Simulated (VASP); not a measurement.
SnC4, 10 atoms in the cell. The structure is cubic, space group Im-3m (No. 229). The conventional cell has a = 5.090 Å, b = 5.090 Å, c = 5.090 Å, α = 90.00°, β = 90.00°, γ = 90.00°. Sn (site symmetry m-3m) has 8 C at 2.20 Å within 2.9 Å. C (site symmetry -3m) has 2 Sn at 2.20 Å and 6 C at 2.54 Å within 2.9 Å. The cell was generated, and may not be a known phase.

| Item | Value |
| --- | --- |
| Program | VASP 6.6.1 |
| Task | single point |
| Functional | PBE |
| Potentials or basis | VASP PAW PBE potentials, release 64 (Sn_d, C) |
| Cutoff | 600 eV |
| k mesh | 3 × 3 × 3 |
| Occupations | gaussian, width 0.2 eV |
| Spin | no spin polarisation |
| Dipole correction | no |
| Further INCAR settings | ALGO = Normal; EDIFF = 1e-06; NBANDS = 41 |

Potentials or basis: VASP PAW PBE potentials, release 64 (Sn_d, C).

Run with:

```sh
$ cat potpaw_PBE.64/Sn_d/POTCAR potpaw_PBE.64/C/POTCAR > POTCAR
$ mpirun -np 1 vasp_std > vasp.out
```

Hardware: 1 thread of Intel(R) Xeon(R) Processor (Emerald Rapids), on a shared host.

Question: Estimate the wall time of this run.

Answer: Wall time 39 s on 1 thread of Intel(R) Xeon(R) Processor (Emerald Rapids), with other jobs on the host, peak memory 0.25 GiB. Counts: scf iterations 13, k points 4.
